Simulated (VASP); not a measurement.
VN2: single point with r2SCAN

Crystal: VN2.

```
V N
1.0
    -2.14647    2.14647    2.45689
     2.14647   -2.14647    2.45689
     2.14647    2.14647   -2.45689
V N
2 4
Direct
  0.25000 0.25000 0.00000
  0.75000 0.75000 0.00000
  0.11408 0.61408 0.72816
  0.61408 0.88592 0.50000
  0.88592 0.38592 0.27184
  0.38592 0.11408 0.50000
```

- Program: VASP 6.6.1
- Task: single point
- Functional: r2SCAN
- Potentials or basis: VASP PAW PBE potentials, release 64 (V_sv, N_h)
- Cutoff: 910 eV
- k mesh: 12 × 12 × 12
- Occupations: gaussian, width 0.1 eV
- Spin: no spin polarisation
- Dipole correction: no
- Further INCAR settings: ALGO = Normal; EDIFF = 1e-06; NBANDS = 32

```json
{"Pressure": "1.0 GPa", "Largest force": "0.048 eV/Å", "Band gap on the k mesh": "zero (bands 23 and 24 overlap by 0.46 eV)"}
```

Forces in eV/Å, atoms in the order of the input:
```
V    0.000  0.000  0.000
V    0.000  0.000  0.000
N   -0.034 -0.034  0.000
N    0.034 -0.034  0.000
N    0.034  0.034  0.000
N   -0.034  0.034  0.000
```

Stress tensor (GPa, compression positive):
```
0.88 0.00 0.00
0.00 0.88 0.00
0.00 0.00 1.22
```

Levels at points of the mesh, in eV from the Fermi level:
```
           k point  band 20  band 21  band 22  band 23  band 24  band 25  band 26  band 27
(0.00, 0.00, 0.00)    -3.16    -2.97    -2.76    -2.76     0.83     1.15     1.15     1.51
(0.50, 0.00, 0.00)    -3.63    -3.33    -3.33     0.08     0.08     0.84     0.84     1.17
(0.50, 0.50, 0.00)    -4.84    -3.01    -2.81    -1.51     0.04     1.01     1.17     1.94
(0.50, 0.50, 0.50)    -2.18    -2.18    -0.38    -0.35    -0.05     0.01     0.05     2.05
```

Wall time 24 min on 1 thread of Intel(R) Xeon(R) Platinum 8488C (Sapphire Rapids), with other jobs on the host, peak memory 0.56 GiB.

Caveat: the PAW data sets were made with another functional, which shifts forces and pressure a little; the run has no spin polarisation. With open d or f shells a metallic result of r2SCAN can be an artefact of self-interaction; +U or a hybrid may open a gap.
